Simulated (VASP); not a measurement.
Set up this calculation in VASP 6.6.1, as the native input.

```yaml
Task: single point
Functional: PBE
Potentials_or_basis: VASP PAW PBE potentials, release 64 (Fe)
Cutoff: 520 eV
k_mesh: 6 × 4 × 4
Occupations: gaussian, width 0.1 eV
Spin: collinear spin, ferromagnetic start
Starting_moments: "[4.0, 4.0, 4.0, 4.0, 4.0, 4.0] μB"
Dipole_correction: no
Further_INCAR_settings: ALGO = Normal; EDIFF = 1e-06; NBANDS = 37
```

The structure of Fe lies in POSCAR:

```
Fe
1.0
    4.2378830805      0.0000000000      0.0000000000
    0.0000000000      4.6062487885      0.0000000000
   -1.9009213773      0.0000000000      4.1905591582
Fe
6
Direct
    0.0000000000      0.0000000000      0.0000000000
    0.0000000000      0.5000000000      0.5000000000
    0.4250000000      0.3600000000      0.2650000000
    0.5750000000      0.8600000000      0.2350000000
    0.5750000000      0.6400000000      0.7350000000
    0.4250000000      0.1400000000      0.7650000000
```

The input as run:

INCAR

```
SYSTEM = Fe
  ALGO = Normal
  EDIFF = 1E-6
  ENCUT = 520
  GGA = PE
  ISIF = 2
  ISMEAR = 0
  ISPIN = 2
  LASPH = .True.
  LCHARG = .True.
  LELF = .True.
  LMAXMIX = 4
  LORBIT = 11
  LREAL = .False.
  LVHAR = .True.
  LWAVE = .False.
  MAGMOM = 4 4 4 4 4 4
  NBANDS = 37
  NELM = 150
  PREC = Accurate
  SIGMA = 0.1
```

KPOINTS

```
k-points
0
Gamma
  6 4 4
  0 0 0
```

Potentials or basis: VASP PAW PBE potentials, release 64 (Fe).

Command:

```bash
$ cat potpaw_PBE.64/Fe/POTCAR > POTCAR
$ mpirun -np 1 vasp_std > vasp.out
```

Results of the run:

| Property | Result |
| --- | --- |
| Pressure | 1.8 GPa |
| Largest force | 1.414 eV/Å |
| Net moment | 14.67 μB per cell |
| Site moments | Fe +2.58, +2.35 μB |
| Valence electrons inside the program's atomic spheres | Fe 7.09, 7.25 |

Caveat: the k points lie up to 0.37 Å⁻¹ apart; forces of over 1 eV/Å act on the atoms, so gaps and moduli don't describe the material at rest.

Run time: 2 min on 1 thread of Intel(R) Xeon(R) 6975P-C (Granite Rapids) (shared host), peak memory 0.32 GiB.
